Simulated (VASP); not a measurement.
# GaN (P6_3mc) in VASP: further runs, part 2 of 2

VASP 6.6.1. Earlier steps stand in the parts before.

### 3 Relaxation of cell and atoms, PBEsol

This run uses another cell than the first one, of 11.31 Å³/atom, 0.995 times its volume.

Input file INCAR:

```
  ALGO = Normal
  EDIFF = 1E-6
  EDIFFG = -0.005
  ENCUT = 600
  GGA = PS
  IBRION = 2
  ISIF = 3
  ISMEAR = 0
  LASPH = T
  LCHARG = F
  LREAL = F
  LWAVE = F
  NELM = 80
  NSW = 100
  PREC = Accurate
  SIGMA = 0.02
```

Input file KPOINTS:

```
k-points
0
Gamma
  12 12 6
```

Input file POSCAR:

```
GaN
1.0
    3.1961248800      0.0000000000      0.0000000000
   -1.5980624400      2.7679253400      0.0000000000
    0.0000000000      0.0000000000      5.1140051500
Ga N
2 2
Direct
    0.3333333300      0.6666666700      0.0000000000
    0.6666666700      0.3333333300      0.5000000000
    0.3333333300      0.6666666700      0.3800000000
    0.6666666700      0.3333333300      0.8800000000
```

Potentials or basis: VASP PAW PBE potentials, release 64 (Ga_d, N).

Launch:

```bash
> cat potpaw_PBE.64/Ga_d/POTCAR potpaw_PBE.64/N/POTCAR > POTCAR
> mpirun -np 1 vasp_std > vasp.out
```

OUTCAR:

```text
EDIFF = 1E-6
   EDIFFG = -0.005
   ENCUT = 600
   GGA = PS
   IBRION = 2
   ISIF = 3
   ISMEAR = 0
   LASPH = T
   LREAL = F
   NELM = 80
   NSW = 100
   PREC = Accurate

 ion  position               nearest neighbor table
   1  0.333  0.667  0.000-   3 1.94   4 1.94   4 1.94   4 1.94
   2  0.667  0.333  0.500-   4 1.94   3 1.94   3 1.94   3 1.94
   3  0.333  0.667  0.380-   1 1.94   2 1.94   2 1.94   2 1.94
   4  0.667  0.333  0.880-   2 1.94   1 1.94   1 1.94   1 1.94

  LATTYP: Found a hexagonal cell.
 ALAT       =     3.1961248800
 C/A-ratio  =     1.6000642472

  Lattice vectors:

 A1 = (   3.1961248800,   0.0000000000,   0.0000000000)
 A2 = (  -1.5980624400,   2.7679253400,   0.0000000000)
 A3 = (   0.0000000000,   0.0000000000,   5.1140051500)

Analysis of symmetry for initial positions (statically):
=====================================================================
 Subroutine PRICEL returns:
 Original cell was already a primitive cell.

 Routine SETGRP: Setting up the symmetry group for a
 hexagonal supercell.

 Subroutine GETGRP returns: Found 12 space group operations
 (whereof  6 operations were pure point group operations)
 out of a pool of 24 trial point group operations.

[... 176 lines left out ...]
  --------------------------------------------------------------------------------------
  -------------------------------------------------------------------------------------
  Total       -0.2923556     -0.2923556      1.1383271      0.0000000     -0.0000000     -0.0000000
  in kB      -10.3533947    -10.3533947     40.3123753      0.0000000     -0.0000000     -0.0000000
  external PRESSURE =       6.5351953 kB  Pullay stress =       0.0000000 kB
[... 139 lines left out ...]
--------------------------------------- Ionic step        5  -------------------------------------------

 number of electron      35.9999997 magnetization

 Free energy of the ion-electron system (eV)
  ---------------------------------------------------
  ext. energy  EPLUGINS =         0.00000000
  ---------------------------------------------------
  free energy    TOTEN  =       -26.27192975 eV

  energy without entropy =      -26.27192975  energy(sigma->0) =      -26.27192975

 E-fermi :   5.4087     XC(G=0): -11.9392

 val. band max:        5.2581748912   @ k =   0.0000   0.0000   0.0000
 cond. band min:       7.1643427444   @ k =   0.0000   0.0000   0.0000
 fundamental gap:      1.9061678531
 Fermi energy:         5.4086780020

 k-point     1 :       0.0000    0.0000    0.0000
  band No.  band energies     occupation
      1     -10.7773      2.00000
      2      -9.8019      2.00000
      3      -8.1491      2.00000
      4      -8.1335      2.00000
      5      -8.1335      2.00000
      6      -8.0704      2.00000
[... 589 lines left out ...]
     21      12.2190      0.00000
     22      13.4857      0.00000

 [... further k-points ...]

------------------------ aborting loop because EDIFF is reached ----------------------------------------

  FORCE on cell =-STRESS in cart. coord.  units (eV):
  Direction    XX          YY          ZZ          XY          YZ          ZX
  --------------------------------------------------------------------------------------
  -------------------------------------------------------------------------------------
  Total        0.0063119      0.0063119     -0.0198006      0.0000000      0.0000000      0.0000000
  in kB        0.2227690      0.2227690     -0.6988380      0.0000000      0.0000000      0.0000000
  external PRESSURE =      -0.0844333 kB  Pullay stress =       0.0000000 kB
[... 19 lines left out ...]
  FREE ENERGIE OF THE ION-ELECTRON SYSTEM (eV)
  ---------------------------------------------------
  free  energy   TOTEN  =       -26.2719297522 eV

  energy  without entropy=      -26.2719297522  energy(sigma->0) =      -26.27192975

 reached required accuracy - stopping structural energy minimisation
```

OSZICAR:

```text
N       E                     dE             d eps       ncg     rms          rms(c)
DAV:   1     0.287755643351E+03    0.28776E+03   -0.20071E+04  3508   0.333E+03
DAV:   2     0.840407850929E+01   -0.27935E+03   -0.27080E+03  3688   0.563E+02
[... 38 lines left out ...]
   4 F= -.26271828E+02 E0= -.26271828E+02  d E =-.234449E-02
       N       E                     dE             d eps       ncg     rms          rms(c)
DAV:   1    -0.262720093432E+02   -0.18140E-03   -0.42732E-02  3574   0.173E+00    0.904E-02
DAV:   2    -0.262719839174E+02    0.25426E-04   -0.13625E-03  4264   0.467E-01    0.496E-02
DAV:   3    -0.262719307239E+02    0.53193E-04   -0.11951E-04  5102   0.141E-01    0.118E-02
DAV:   4    -0.262719296750E+02    0.10489E-05   -0.23449E-05  3888   0.469E-02    0.272E-03
DAV:   5    -0.262719297522E+02   -0.77202E-07   -0.13681E-06  2410   0.149E-02
   5 F= -.26271930E+02 E0= -.26271930E+02  d E =-.244646E-02
```

Wall time 4.5 min (1 thread of Intel Xeon Platinum 8259CL at 2.50GHz (Skylake/Cascade Lake), shared host); peak memory 0.23 GiB.

What came out:

```yaml
Free_energy: -26.2719 eV
Relaxed_volume: 11.35 Å³/atom
Relaxed_cell: a = 3.180 Å, b = 3.180 Å, c = 5.183 Å, α = 90.00°, β = 90.00°, γ = 120.00°
Space_group_after_relaxing_to_0.05_Å: P6_3mc (No. 186)
Energy_gained_by_relaxing: 2.3 meV/atom
Ionic_steps: 5
Pressure_after_relaxing: 0.0 GPa
Largest_force_after_relaxing: 0.003 eV/Å
Band_gap_on_the_k_mesh: 1.91 eV, direct
```

Forces in eV/Å, atoms in the order of the input:
```
Ga   0.000  0.000  0.003
Ga   0.000  0.000  0.003
N    0.000  0.000 -0.003
N    0.000  0.000 -0.003
```

The path:
```
step  energy change (eV)  largest force (eV/Å)  pressure (GPa)  volume (Å³)
   1              0.0000                0.0145            0.65        45.24
   2             -0.0065                0.1676           -0.52        45.54
   3             -0.0069                0.1394           -0.29        45.48
   4             -0.0093                0.0316            0.01        45.41
   5             -0.0094                0.0031           -0.01        45.40
```

Final structure:
```cif
data_structure
_symmetry_space_group_name_H-M 'P 1'
_symmetry_Int_Tables_number 1
_cell_length_a 3.1801
_cell_length_b 3.1801
_cell_length_c 5.1832
_cell_angle_alpha 90.000
_cell_angle_beta 90.000
_cell_angle_gamma 120.000
_cell_volume 45.40
loop_
_atom_site_label
_atom_site_type_symbol
_atom_site_fract_x
_atom_site_fract_y
_atom_site_fract_z
_atom_site_occupancy
Ga1 Ga 0.33333 0.66667 0.00170 1
Ga2 Ga 0.66667 0.33333 0.50170 1
N1 N 0.33333 0.66667 0.37830 1
N2 N 0.66667 0.33333 0.87830 1
```

Caveat: the PAW data sets were made with another functional, which shifts forces and pressure a little.
